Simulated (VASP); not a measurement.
Wanted: the native input for a VASP 6.6.1 run.

```yaml
Task: relaxation of cell and atoms
Functional: PBE
Potentials_or_basis: VASP PAW PBE potentials, release 64 (Ho_3, N), 4f in core
Cutoff: 600 eV
k_mesh: 5 × 5 × 5
Occupations: gaussian, width 0.2 eV
Spin: no spin polarisation
Dipole_correction: no
Further_INCAR_settings: ALGO = Normal; EDIFF = 1e-07; IBRION = 2; EDIFFG = -0.08; NSW = 36; ISIF = 3
```

The structure of Ho3N lies in POSCAR:

```
Ho3N
1.0
    0.0000000000      3.5733679600      3.5733679600
    3.5733679600      0.0000000000      3.5733679600
    3.5733679600      3.5733679600      0.0000000000
Ho N
3 1
Direct
    0.2500000000      0.2500000000      0.2500000000
    0.0000000000      0.0000000000      0.0000000000
    0.7500000000      0.7500000000      0.7500000000
    0.5000000000      0.5000000000      0.5000000000
```

The cell was generated, and may not be a known phase.

These files were run (other wordings do the same):

INCAR

```
SYSTEM = Ho3N
PREC = Accurate ; ENCUT = 600
EDIFF = 1E-7 ; ISMEAR = 0
SIGMA = 0.2 ; LREAL = .False.
LASPH = .True. ; NELM = 200
ALGO = Normal ; ISIF = 3
LWAVE = .False. ; LCHARG = .False.
GGA = PE ; IBRION = 2
NSW = 36 ; EDIFFG = -0.08
GGA_COMPAT = .False. ; NELMIN = 4
LMAXMIX = 6
```

KPOINTS

```
Automatic mesh
0
Gamma
  5 5 5
  0 0 0
```

Potentials or basis: VASP PAW PBE potentials, release 64 (Ho_3, N), 4f in core.

The run is started by

```sh
$ cat potpaw_PBE.64/Ho_3/POTCAR potpaw_PBE.64/N/POTCAR > POTCAR
$ mpirun -np 1 vasp_std > vasp.out
```

It gave:

```
Pressure after relaxing : 0.2 GPa
Band gap on the k mesh  : zero (bands 16 and 17 overlap by 0.25 eV)
```

Caveat: the relaxation stopped at its first step, so nothing moved; spin-orbit coupling is left out, which moves the levels of the heavy elements; the 4f electrons are frozen in the core, so they carry no moment and show no levels; the run has no spin polarisation.

Wall time 21 s on 1 thread of Intel(R) Xeon(R) 6975P-C (Granite Rapids), on a shared host, peak memory 0.24 GiB.
